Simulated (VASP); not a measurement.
# InAs (F-43m) in VASP: a series of runs

The runs below take InAs through single point, with r2SCAN+rVV10.

All numbers are computed with VASP 6.6.1; they aren't measurements. Logs are shortened: lines on timing, memory, paths and dates and some standing lists are left out, and cuts for length are marked.

## (1) The cell of the first run

Symmetry: F-43m, No. 216, cubic system. The conventional cell has a = 5.615 Å, b = 5.615 Å, c = 5.615 Å, α = 90.00°, β = 90.00°, γ = 90.00°. In (site symmetry -43m) has 4 As at 2.43 Å within 3.2 Å. Within 3.2 Å of As (site symmetry -43m) lie 4 In at 2.43 Å.

## (2) Single point, r2SCAN+rVV10

Input file POSCAR:

```
InAs
1.0
    0.0000000000      2.8075988780      2.8075988780
    2.8075988780      0.0000000000      2.8075988780
    2.8075988780      2.8075988780      0.0000000000
In As
1 1
Direct
    0.0000000000      0.0000000000      0.0000000000
    0.2500000000      0.2500000000      0.2500000000
```

Input file INCAR.step1:

```
SYSTEM = InAs
PREC = Accurate
ENCUT = 550
ISMEAR = 0
SIGMA = 0.02
LREAL = .False.
LASPH = .True.
NELM = 120
NBANDS = 16
GGA = PE
ALGO = Normal
EDIFF = 1E-5
LWAVE = .True.
LCHARG = .False.
GGA_COMPAT = .False.
```

Input file INCAR.step2:

```
SYSTEM = InAs
PREC = Accurate
ENCUT = 550
EDIFF = 1E-6
ISMEAR = 0
SIGMA = 0.02
LREAL = .False.
LASPH = .True.
NELM = 120
ALGO = Normal
ISIF = 2
LWAVE = .False.
LCHARG = .False.
METAGGA = R2SCAN
LMIXTAU = .True.
LUSE_VDW = .True.
IVDW_NL = 2
BPARAM = 11.95
CPARAM = 0.0093
NBANDS = 16
ISTART = 1
GGA_COMPAT = .False.
```

Input file KPOINTS:

```
Automatic mesh
0
Gamma
  10 10 10
  0 0 0
```

Potentials or basis: VASP PAW PBE potentials, release 64 (In_d, As).

Run with:

```bash
cat potpaw_PBE.64/In_d/POTCAR potpaw_PBE.64/As/POTCAR > POTCAR
cp INCAR.step1 INCAR
mpirun -np 1 vasp_std > vasp.out
cp INCAR.step2 INCAR
mpirun -np 1 vasp_std > vasp.out
```

OUTCAR:

```text
SYSTEM = InAs
   PREC = Accurate
   ENCUT = 550
   EDIFF = 1E-6
   ISMEAR = 0
   LREAL = .False.
   LASPH = .True.
   NELM = 120
   ISIF = 2
   METAGGA = R2SCAN
   IVDW_NL = 2
   BPARAM = 11.95
   ISTART = 1

 ion  position               nearest neighbor table
   1  0.000  0.000  0.000-   2 2.43   2 2.43   2 2.43   2 2.43
   2  0.250  0.250  0.250-   1 2.43   1 2.43   1 2.43   1 2.43

  LATTYP: Found a face centered cubic cell.
 ALAT       =     5.6151977560

  Lattice vectors:

 A1 = (   0.0000000000,   2.8075988780,   2.8075988780)
 A2 = (   2.8075988780,   0.0000000000,   2.8075988780)
 A3 = (   2.8075988780,   2.8075988780,   0.0000000000)

Analysis of symmetry for initial positions (statically):
=====================================================================
 Subroutine PRICEL returns:
 Original cell was already a primitive cell.

 Routine SETGRP: Setting up the symmetry group for a
 face centered cubic supercell.

 Subroutine GETGRP returns: Found 24 space group operations
 (whereof 24 operations were pure point group operations)
 out of a pool of 48 trial point group operations.

The static configuration has the point symmetry T_d .

Analysis of symmetry for dynamics (positions and initial velocities):
=====================================================================
 Subroutine PRICEL returns:
 Original cell was already a primitive cell.

 Routine SETGRP: Setting up the symmetry group for a
 face centered cubic supercell.

 Subroutine GETGRP returns: Found 24 space group operations
 (whereof 24 operations were pure point group operations)
 out of a pool of 48 trial point group operations.

The dynamic configuration has the point symmetry T_d .

 Subroutine INISYM returns: Found 24 space group operations
 (whereof 24 operations are pure point group operations),
 and found     1 'primitive' translations

----------------------------------------------------------------------------------------

                                     Primitive cell

  volume of cell :      44.2624

  direct lattice vectors                    reciprocal lattice vectors
     0.000000000  2.807598878  2.807598878    -0.178088118  0.178088118  0.178088118
     2.807598878  0.000000000  2.807598878     0.178088118 -0.178088118  0.178088118
     2.807598878  2.807598878  0.000000000     0.178088118  0.178088118 -0.178088118

  length of vectors
     3.970544411  3.970544411  3.970544411     0.308457668  0.308457668  0.308457668

[... 73 lines left out ...]
   ICHARG =      0    charge: 1-file 2-atom 10-const
   ISPIN  =      1    spin polarized calculation?
   LNONCOLLINEAR =      F non collinear calculations
   LSORBIT =      F    spin-orbit coupling
   LASPH  =      T    aspherical Exc in radial PAW
   ENCUT  =  550.0 eV  40.42 Ry    6.36 a.u.   7.59  7.59  7.59*2*pi/ulx,y,z
   NELM   =    120;   NELMIN=  2; NELMDL=  0     # of ELM steps
   EDIFF  = 0.1E-05   stopping-criterion for ELM
   LREAL  =      F    real-space projection
[... 7 lines left out ...]
   TEBEG  =    0.0;   TEEND  =   0.0 temperature during run
   PSTRESS=    0.0 pullay stress
   NELECT =      18.0000    total number of electrons
   NUPDOWN=      -1.0000    fix difference up-down
   EMIN   =  10.00;   EMAX   =-10.00  energy-range for DOS
   EFERMI =   0.00;   METHOD = LEGACY
   ISMEAR =     0;   SIGMA  =   0.02  broadening in eV -4-tet -1-fermi 0-gaus
   EFERMI_NEDOS =   21; number of points for ismear=-14 and -15
   IALGO  =     38    algorithm
   IMIX   =      4    mixing-type and parameters
     AMIX     =   0.40;   BMIX     =  1.00
     AMIX_MAG =   1.60;   BMIX_MAG =  1.00
  volume/ion in A,a.u.               =      22.13       149.35
  Fermi-wavevector in a.u.,A,eV,Ry     =   1.212888  2.292025 20.015485  1.471097
  Thomas-Fermi vector in A             =   2.348357
   LORBIT       =      0    0 simple, 1 ext, 2 COOP (PROOUT), +10 PAW based schemes
   METAGGA = R2SCAN    functional components
   LHFCALC =     F    Hartree Fock is set to
   AEXX    =    0.0000 exact exchange contribution
   IVDW_NL    =     2    kernel type
   BPARAM     =11.9500
   IVDW    =     0    specifies the selected vdW correction
   LEPSILON=     F    determine dielectric tensor
   LRPA    =     F    only Hartree local field effects (RPA)
 non-spin polarized calculation
 Gauss-broadening in eV      SIGMA  =   0.02
  energy-cutoff  :      550.00
  volume of cell :       44.26
 maximum number of plane-waves:      1311
   NGX = 15   NGY = 15   NGZ = 15

 number of electron      18.0000000 magnetization

 Free energy of the ion-electron system (eV)
  ---------------------------------------------------
  ext. energy  EPLUGINS =         0.00000000
  ---------------------------------------------------
  free energy    TOTEN  =       -36.76849224 eV

  energy without entropy =      -36.76849224  energy(sigma->0) =      -36.76849224

 E-fermi :   7.0500     XC(G=0): -10.7889

 val. band max:        6.8669450628   @ k =   0.0000   0.0000   0.0000
 cond. band min:       8.1978313497   @ k =   0.5000   0.5000   0.0000
 fundamental gap:      1.3308862870
 Fermi energy:         7.0499815073

 k-point     1 :       0.0000    0.0000    0.0000
  band No.  band energies     occupation
      1      -8.6459      2.00000
      2      -8.6459      2.00000
      3      -8.6459      2.00000
      4      -8.3609      2.00000
      5      -8.3609      2.00000
      6      -7.2131      2.00000
[... 433 lines left out ...]
      3      -8.5021      2.00000
      4      -8.4332      2.00000
      5      -8.3231      2.00000
      6      -4.9339      2.00000
[... 8 lines left out ...]
     15      19.1385      0.00000
     16      20.9343      0.00000

 [... further k-points ...]

------------------------ aborting loop because EDIFF is reached ----------------------------------------

  FORCE on cell =-STRESS in cart. coord.  units (eV):
  Direction    XX          YY          ZZ          XY          YZ          ZX
  --------------------------------------------------------------------------------------
  -------------------------------------------------------------------------------------
  Total        6.9901472      6.9901472      6.9901472      0.0000000      0.0000000     -0.0000000
  in kB      253.0240050    253.0240050    253.0240050      0.0000000      0.0000000     -0.0000000
  external PRESSURE =     253.0240050 kB  Pullay stress =       0.0000000 kB

 VOLUME and BASIS-vectors are now :
 -----------------------------------------------------------------------------
  energy-cutoff  :      550.00
  volume of cell :       44.26
      direct lattice vectors                 reciprocal lattice vectors
     0.000000000  2.807598878  2.807598878    -0.178088118  0.178088118  0.178088118
     2.807598878  0.000000000  2.807598878     0.178088118 -0.178088118  0.178088118
     2.807598878  2.807598878  0.000000000     0.178088118  0.178088118 -0.178088118

 POSITION                                       TOTAL-FORCE (eV/Angst)
 -----------------------------------------------------------------------------------
      0.00000      0.00000      0.00000        -0.000000     -0.000000     -0.000000
      1.40380      1.40380      1.40380         0.000000      0.000000      0.000000
 -----------------------------------------------------------------------------------
    total drift:                                0.000000      0.000000      0.000000

  FREE ENERGIE OF THE ION-ELECTRON SYSTEM (eV)
  ---------------------------------------------------
  free  energy   TOTEN  =       -36.7684922401 eV

  energy  without entropy=      -36.7684922401  energy(sigma->0) =      -36.76849224
```

OUTCAR.step1:

```text
SYSTEM = InAs
   PREC = Accurate
   ENCUT = 550
   ISMEAR = 0
   LREAL = .False.
   LASPH = .True.
[... 677 lines left out ...]
      0.00000      0.00000      0.00000         0.000000     -0.000000     -0.000000
      1.40380      1.40380      1.40380        -0.000000      0.000000      0.000000
 -----------------------------------------------------------------------------------
    total drift:                                0.000000      0.000000      0.000000

  FREE ENERGIE OF THE ION-ELECTRON SYSTEM (eV)
  ---------------------------------------------------
  free  energy   TOTEN  =        -6.7166879475 eV

  energy  without entropy=       -6.7166879475  energy(sigma->0) =       -6.71668795
```

Wall time 3 min (1 thread of Intel Xeon (Emerald Rapids), shared host); peak memory 0.3 GiB.

What came out:

- Free energy: -36.7685 eV
- Pressure: 25.3 GPa
- Band gap on the k mesh: 1.33 eV (least direct gap 1.43 eV)

Caveat: the cell stands under pressure; the PAW data sets were made with another functional, which shifts forces and pressure a little; spin-orbit coupling is left out, which moves the levels of the heavy elements. A k mesh can miss the band edges.

## (3) Single point, r2SCAN+rVV10

This run uses another cell than the first one, of 26.89 Å³/atom.

Input file POSCAR:

```
InAs
1.0
    0.0000000000      2.9957485261      2.9957485261
    2.9957485261      0.0000000000      2.9957485261
    2.9957485261      2.9957485261      0.0000000000
In As
1 1
Direct
    0.0000000000      0.0000000000      0.0000000000
    0.2500000000      0.2500000000      0.2500000000
```

Input file INCAR.step1:

```
ALGO = Normal ; EDIFF = 1E-5
ENCUT = 550 ; GGA = PE
GGA_COMPAT = F ; ISMEAR = 0
LASPH = T ; LCHARG = F
LREAL = F ; LWAVE = T
NBANDS = 16 ; NELM = 120
PREC = Accurate ; SIGMA = 0.02
```

Input file INCAR.step2:

```
ALGO = Normal ; BPARAM = 11.95
CPARAM = 0.0093 ; EDIFF = 1E-6
ENCUT = 550 ; GGA_COMPAT = F
ISIF = 2 ; ISMEAR = 0
ISTART = 1 ; IVDW_NL = 2
LASPH = T ; LCHARG = T
LELF = T ; LMIXTAU = T
LREAL = F ; LUSE_VDW = T
LVHAR = T ; LWAVE = F
METAGGA = R2SCAN ; NBANDS = 16
NELM = 120 ; PREC = Accurate
SIGMA = 0.02
```

Input file KPOINTS:

```
k-points
0
Gamma
  10 10 10
```

Potentials or basis: VASP PAW PBE potentials, release 64 (In_d, As).

Run with:

```bash
cat potpaw_PBE.64/In_d/POTCAR potpaw_PBE.64/As/POTCAR > POTCAR
cp INCAR.step1 INCAR
mpirun -np 1 vasp_std > vasp.out
cp INCAR.step2 INCAR
mpirun -np 1 vasp_std > vasp.out
```

Run time: 3.8 min. Hardware: 1 thread of Intel Xeon 8481C, shared host; peak memory 0.34 GiB.

It converged, with:

```yaml
Free_energy: -37.5115 eV
Pressure: 3.2 GPa
Band_gap_on_the_k_mesh: 0.38 eV
```

Levels at points of the mesh, in eV from the valence-band top:
```tsv
k point	band 6	band 7	band 8	band 9	band 10	band 11	band 12	band 13
(0.00, 0.00, 0.00)	-12.50	0.00	0.00	0.00	0.38	4.27	4.27	4.27
(0.50, 0.00, 0.00)	-10.85	-6.05	-1.06	-1.06	1.36	5.03	5.03	7.24
(0.50, 0.50, 0.00)	-10.25	-6.07	-2.50	-2.50	1.72	2.32	9.98	10.14
```

Caveat: the cell stands under pressure; semilocal functionals underestimate gaps, and a narrow one can read as zero; the PAW data sets were made with another functional, which shifts forces and pressure a little; spin-orbit coupling is left out, which moves the levels of the heavy elements.
